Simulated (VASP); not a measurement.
# Pt (Im-3m) in VASP: further runs

Runs on Pt. Level: PBE. Tasks: single point.

All numbers are computed with VASP 6.6.1; they aren't measurements. Logs are shortened: lines on timing, memory, paths and dates and some standing lists are left out, and cuts for length are marked.

## Step 1: The cell of the first run

It takes space group Im-3m (No. 229, cubic). The conventional cell has a = 3.164 Å, b = 3.164 Å, c = 3.164 Å, α = 90.00°, β = 90.00°, γ = 90.00°. Pt (site symmetry m-3m) has 14 Pt at 2.74 to 3.16 Å within 3.6 Å.

This isn't the form of Pt at room conditions, which is fcc.

## Step 2: Single point, PBE, non-collinear spin, zero start, spin-orbit coupling

INCAR reads:

```
  PREC = Accurate
  ENCUT = 500
  EDIFF = 1E-6
  ISMEAR = 0
  SIGMA = 0.01
  LREAL = F
  LASPH = T
  NELM = 200
  ALGO = Normal
  ISIF = 2
  LWAVE = F
  LCHARG = F
  LNONCOLLINEAR = T
  MAGMOM = 0 0 0
  LORBIT = 11
  LSORBIT = T
  GGA_COMPAT = F
  LORBMOM = T
  LMAXMIX = 4
  GGA = PE
  NBANDS = 21
```

KPOINTS reads:

```
regular mesh
0
Gamma
  12 12 12
```

POSCAR reads:

```
Pt
1.0
   -1.5818994624      1.5818994624      1.5818994624
    1.5818994624     -1.5818994624      1.5818994624
    1.5818994624      1.5818994624     -1.5818994624
Pt
1
Direct
    0.0000000000      0.0000000000      0.0000000000
```

Potentials or basis: VASP PAW PBE potentials, release 64 (Pt).

The run is started by

```
> cat potpaw_PBE.64/Pt/POTCAR > POTCAR
> mpirun -np 1 vasp_ncl > vasp.out
```

OUTCAR:

```text
PREC = Accurate
   ENCUT = 500
   EDIFF = 1E-6
   ISMEAR = 0
   LREAL = F
   LASPH = T
   NELM = 200
   ISIF = 2
   LNONCOLLINEAR = T
   LORBIT = 11
   LSORBIT = T
   GGA = PE

 ion  position               nearest neighbor table
   1  0.000  0.000  0.000-

  LATTYP: Found a body centered cubic cell.
 ALAT       =     3.1637989248

  Lattice vectors:

 A1 = (  -1.5818994624,   1.5818994624,   1.5818994624)
 A2 = (   1.5818994624,  -1.5818994624,   1.5818994624)
 A3 = (   1.5818994624,   1.5818994624,  -1.5818994624)

Analysis of symmetry for initial positions (statically):
=====================================================================
 Subroutine PRICEL returns:
 Original cell was already a primitive cell.

 Routine SETGRP: Setting up the symmetry group for a
 body centered cubic supercell.

 Subroutine GETGRP returns: Found 48 space group operations
 (whereof 48 operations were pure point group operations)
 out of a pool of 48 trial point group operations.

The static configuration has the point symmetry O_h .

Analysis of symmetry for dynamics (positions and initial velocities):
=====================================================================
 Subroutine PRICEL returns:
 Original cell was already a primitive cell.

 Routine SETGRP: Setting up the symmetry group for a
 body centered cubic supercell.

 Subroutine GETGRP returns: Found 48 space group operations
 (whereof 48 operations were pure point group operations)
 out of a pool of 48 trial point group operations.

The dynamic configuration has the point symmetry O_h .

Analysis of structural, dynamic, and magnetic symmetry:
=====================================================================
 Subroutine PRICEL returns:
 Original cell was already a primitive cell.

 Routine SETGRP: Setting up the symmetry group for a
 body centered cubic supercell.

 Subroutine GETGRP returns: Found 48 space group operations
 (whereof 48 operations were pure point group operations)
 out of a pool of 48 trial point group operations.

The overall configuration has the point symmetry O_h .

 Subroutine INISYM returns: Found 48 space group operations
 (whereof 48 operations are pure point group operations),
[... 148 lines left out ...]

 val. band max:       10.1540958572   @ k =  -0.4167  -0.4167   0.2500
 cond. band min:      10.1593854631   @ k =   0.5000   0.5000   0.4167
 fundamental gap:      0.0052896059
 Fermi energy:        10.1547748685

 k-point     1 :       0.0000    0.0000    0.0000
  band No.  band energies     occupation
      1       0.6885      1.00000
      2       0.6885      1.00000
      3       6.2493      1.00000
      4       6.2493      1.00000
      5       6.2493      1.00000
      6       6.2493      1.00000
[... 565 lines left out ...]
     20      34.1930      0.00000
     21      34.7364      0.00000

 [... further k-points ...]

------------------------ aborting loop because EDIFF is reached ----------------------------------------

  FORCE on cell =-STRESS in cart. coord.  units (eV):
  Direction    XX          YY          ZZ          XY          YZ          ZX
  --------------------------------------------------------------------------------------
  -------------------------------------------------------------------------------------
  Total       -0.0157539     -0.0157539     -0.0157539      0.0000000     -0.0000000     -0.0000000
  in kB       -1.5940507     -1.5940507     -1.5940507      0.0000000     -0.0000000     -0.0000000
  external PRESSURE =      -1.5940507 kB  Pullay stress =       0.0000000 kB

 VOLUME and BASIS-vectors are now :
 -----------------------------------------------------------------------------
  energy-cutoff  :      500.00
  volume of cell :       15.83
      direct lattice vectors                 reciprocal lattice vectors
    -1.581899462  1.581899462  1.581899462     0.000000000  0.316075713  0.316075713
     1.581899462 -1.581899462  1.581899462     0.316075713  0.000000000  0.316075713
     1.581899462  1.581899462 -1.581899462     0.316075713  0.316075713  0.000000000

 POSITION                                       TOTAL-FORCE (eV/Angst)
 -----------------------------------------------------------------------------------
      0.00000      0.00000      0.00000         0.000000      0.000000     -0.000000
 -----------------------------------------------------------------------------------
    total drift:                                0.000000     -0.000000      0.000000

  FREE ENERGIE OF THE ION-ELECTRON SYSTEM (eV)
  ---------------------------------------------------
  free  energy   TOTEN  =        -6.3906853951 eV

  energy  without entropy=       -6.3904974865  energy(sigma->0) =       -6.39059144

 orbital moment (x)

 # of ion     p       d       tot
 ----------------------------------------
  1         0.000  -0.000  -0.000
 ----------------------------------------
            0.000  -0.000  -0.000

 orbital moment (y)

 # of ion     p       d       tot
 ----------------------------------------
  1        -0.000  -0.000  -0.000
 ----------------------------------------
           -0.000  -0.000  -0.000

 orbital moment (z)

 # of ion     p       d       tot
 ----------------------------------------
  1         0.000   0.000   0.000
 ----------------------------------------
            0.000   0.000   0.000

 Spin-Orbit-Coupling matrix elements

 Ion:    1  E_soc:     -0.7491701
 l=   1
     0.0000000    -0.0303861    -0.0303861
    -0.0303861     0.0000000    -0.0303861
    -0.0303861    -0.0303861     0.0000000
 l=   2
     0.0000000    -0.0189298     0.0000000    -0.0189298    -0.0755458
    -0.0189298     0.0000000    -0.0566593    -0.0189298    -0.0188864
     0.0000000    -0.0566593     0.0000000    -0.0566593     0.0000000
    -0.0189298    -0.0189298    -0.0566593     0.0000000    -0.0188864
    -0.0755458    -0.0188864     0.0000000    -0.0188864     0.0000000
 l=   3
     0.0000000     0.0000000     0.0000000     0.0000000     0.0000000     0.0000000     0.0000000
     0.0000000     0.0000000     0.0000000     0.0000000     0.0000000     0.0000000     0.0000000
     0.0000000     0.0000000     0.0000000     0.0000000     0.0000000     0.0000000     0.0000000
     0.0000000     0.0000000     0.0000000     0.0000000     0.0000000     0.0000000     0.0000000
     0.0000000     0.0000000     0.0000000     0.0000000     0.0000000     0.0000000     0.0000000
     0.0000000     0.0000000     0.0000000     0.0000000     0.0000000     0.0000000     0.0000000
     0.0000000     0.0000000     0.0000000     0.0000000     0.0000000     0.0000000     0.0000000

 total charge

# of ion       s       p       d       tot
------------------------------------------
    1        0.625   0.552   8.018   9.195

 magnetization (x)

# of ion       s       p       d       tot
------------------------------------------
    1       -0.000   0.000  -0.000  -0.000

 magnetization (y)

# of ion       s       p       d       tot
------------------------------------------
    1        0.000  -0.000  -0.000   0.000

 magnetization (z)

# of ion       s       p       d       tot
------------------------------------------
    1        0.000   0.000   0.000   0.000
```

stdout:

```text
POSCAR found type information on POSCAR Pt
 POSCAR found :  1 types and       1 ions
 scaLAPACK will be used
 LDA part: xc-table for (Slater+PW92), standard interpolation
 POSCAR, INCAR and KPOINTS ok, starting setup
 FFT: planning ... GRIDC
 FFT: planning ... GRID_SOFT
 FFT: planning ... GRID
 WAVECAR not read
 entering main loop
```

Wall time 39 s (1 thread of Intel Xeon 8481C, shared host); peak memory 0.18 GiB.

Results:

```
Free energy                                           : -6.3907 eV
Pressure                                              : -0.2 GPa
Net moment                                            : 0.00 μB per cell
Valence electrons inside the program's atomic spheres : Pt 9.20
```

Moments on the atoms (μB; x, y, z):
```
Pt  0.00 0.00 0.00
```

## Step 3: Single point, PBE, non-collinear spin, zero start, spin-orbit coupling (16.63 Å³/atom)

This run uses another cell than the first one, of 16.63 Å³/atom.

INCAR reads:

```
  ALGO = Normal
  EDIFF = 1E-6
  ENCUT = 500
  GGA = PE
  GGA_COMPAT = F
  ISIF = 2
  ISMEAR = 0
  LASPH = T
  LCHARG = T
  LMAXMIX = 4
  LNONCOLLINEAR = T
  LORBIT = 11
  LORBMOM = T
  LREAL = F
  LSORBIT = T
  LVHAR = T
  LWAVE = F
  MAGMOM = 0 0 0
  NBANDS = 21
  NELM = 200
  PREC = Accurate
  SIGMA = 0.05
```

KPOINTS reads:

```
k-points
0
Gamma
  8 8 8
```

POSCAR reads:

```
Pt
1.0
   -1.6078368504      1.6078368504      1.6078368504
    1.6078368504     -1.6078368504      1.6078368504
    1.6078368504      1.6078368504     -1.6078368504
Pt
1
Direct
    0.0000000000      0.0000000000      0.0000000000
```

Potentials or basis: VASP PAW PBE potentials, release 64 (Pt).

The run is started by

```
> cat potpaw_PBE.64/Pt/POTCAR > POTCAR
> mpirun -np 1 vasp_ncl > vasp.out
```

OUTCAR:

```text
EDIFF = 1E-6
   ENCUT = 500
   GGA = PE
   ISIF = 2
   ISMEAR = 0
   LASPH = T
   LNONCOLLINEAR = T
   LORBIT = 11
   LREAL = F
   LSORBIT = T
   NELM = 200
   PREC = Accurate

 ion  position               nearest neighbor table
   1  0.000  0.000  0.000-

  LATTYP: Found a body centered cubic cell.
 ALAT       =     3.2156737008

  Lattice vectors:

 A1 = (  -1.6078368504,   1.6078368504,   1.6078368504)
 A2 = (   1.6078368504,  -1.6078368504,   1.6078368504)
 A3 = (   1.6078368504,   1.6078368504,  -1.6078368504)

Analysis of symmetry for initial positions (statically):
=====================================================================
 Subroutine PRICEL returns:
 Original cell was already a primitive cell.

[... 820 lines left out ...]
  1         0.000  -0.000  -0.000
 ----------------------------------------
            0.000  -0.000  -0.000

 Spin-Orbit-Coupling matrix elements

 Ion:    1  E_soc:     -0.8089667
 l=   1
     0.0000000    -0.0285224    -0.0285224
    -0.0285224     0.0000000    -0.0285224
    -0.0285224    -0.0285224     0.0000000
 l=   2
     0.0000000    -0.0190187     0.0000000    -0.0190187    -0.0872867
    -0.0190187     0.0000000    -0.0654650    -0.0190187    -0.0218217
     0.0000000    -0.0654650     0.0000000    -0.0654650     0.0000000
    -0.0190187    -0.0190187    -0.0654650     0.0000000    -0.0218217
    -0.0872867    -0.0218217     0.0000000    -0.0218217     0.0000000
 l=   3
     0.0000000     0.0000000     0.0000000     0.0000000     0.0000000     0.0000000     0.0000000
     0.0000000     0.0000000     0.0000000     0.0000000     0.0000000     0.0000000     0.0000000
     0.0000000     0.0000000     0.0000000     0.0000000     0.0000000     0.0000000     0.0000000
     0.0000000     0.0000000     0.0000000     0.0000000     0.0000000     0.0000000     0.0000000
     0.0000000     0.0000000     0.0000000     0.0000000     0.0000000     0.0000000     0.0000000
     0.0000000     0.0000000     0.0000000     0.0000000     0.0000000     0.0000000     0.0000000
     0.0000000     0.0000000     0.0000000     0.0000000     0.0000000     0.0000000     0.0000000

 total charge

# of ion       s       p       d       tot
------------------------------------------
    1        0.599   0.497   7.992   9.088

 magnetization (x)

# of ion       s       p       d       tot
------------------------------------------
    1       -0.000   0.000   0.000  -0.000

 magnetization (y)

# of ion       s       p       d       tot
------------------------------------------
    1        0.000  -0.000  -0.000  -0.000

 magnetization (z)

# of ion       s       p       d       tot
------------------------------------------
    1       -0.000   0.000  -0.000  -0.000
```

It took 21 s on 1 thread of Intel Xeon 8481C, shared host; peak memory 0.17 GiB.

Results:

```yaml
Free_energy: -6.3268 eV
Pressure: -8.5 GPa
Net_moment: 0.00 μB per cell
Valence_electrons_inside_the_program's_atomic_spheres: Pt 9.09
```

Moments on the atoms (μB; x, y, z):
```
Pt  0.00 0.00 0.00
```

Caveat: the cell stands under tension.

## Step 4: Single point, PBE, non-collinear spin, zero start, spin-orbit coupling (15.20 Å³/atom)

This run uses another cell than the first one, of 15.20 Å³/atom.

INCAR reads:

```
SYSTEM = Pt
PREC = Accurate
ENCUT = 500
EDIFF = 1E-6
ISMEAR = 0
SIGMA = 0.05
LREAL = .FALSE.
LASPH = .TRUE.
NELM = 200
ALGO = Normal
ISIF = 2
LWAVE = .FALSE.
LCHARG = .TRUE.
MAGMOM = 0 0 0
LORBIT = 11
LSORBIT = .TRUE.
GGA_COMPAT = .FALSE.
LORBMOM = .TRUE.
LMAXMIX = 4
GGA = PE
LVHAR = .TRUE.
NBANDS = 21
```

KPOINTS reads:

```
Automatic mesh
0
G
  8 8 8
  0 0 0
```

POSCAR reads:

```
Pt
1.0
   -1.5605198218      1.5605198218      1.5605198218
    1.5605198218     -1.5605198218      1.5605198218
    1.5605198218      1.5605198218     -1.5605198218
Pt
1
Direct
    0.0000000000      0.0000000000      0.0000000000
```

The run is started by

```
> cat potpaw_PBE.64/Pt/POTCAR > POTCAR
> mpirun -np 1 vasp_ncl > vasp.out
```

It took 38 s on 1 thread of Intel Xeon 8481C, shared host; peak memory 0.16 GiB.

It converged, with:

```yaml
Free_energy: -6.3179 eV
Pressure: 11.9 GPa
Net_moment: 0.00 μB per cell
Valence_electrons_inside_the_program's_atomic_spheres: Pt 9.30
```

Moments on the atoms (μB; x, y, z):
```
Pt  0.00 0.00 0.00
```

Caveat: the cell stands under pressure.

## Step 5: Summary

```csv
cell,k mesh,smearing,pressure (GPa),moment (μB)
"a = 2.740 Å, angles 109.5°, 1 atom",12 × 12 × 12,gaussian 0.01 eV,-0.2,0.00
"a = 2.785 Å, angles 109.5°, 1 atom",8 × 8 × 8,gaussian 0.05 eV,-8.5,0.00
"a = 2.703 Å, angles 109.5°, 1 atom",8 × 8 × 8,gaussian 0.05 eV,11.9,0.00
```

Alike in all rows: task single point; level PBE; potentials or basis VASP PAW PBE potentials, release 64 (Pt); spin non-collinear, zero start, SOC; cutoff (eV) 500.

Caveats: the cell stands under tension (at least some runs); the cell stands under pressure (at least some runs).

Absolute energies hang on the potentials; compare differences alone.
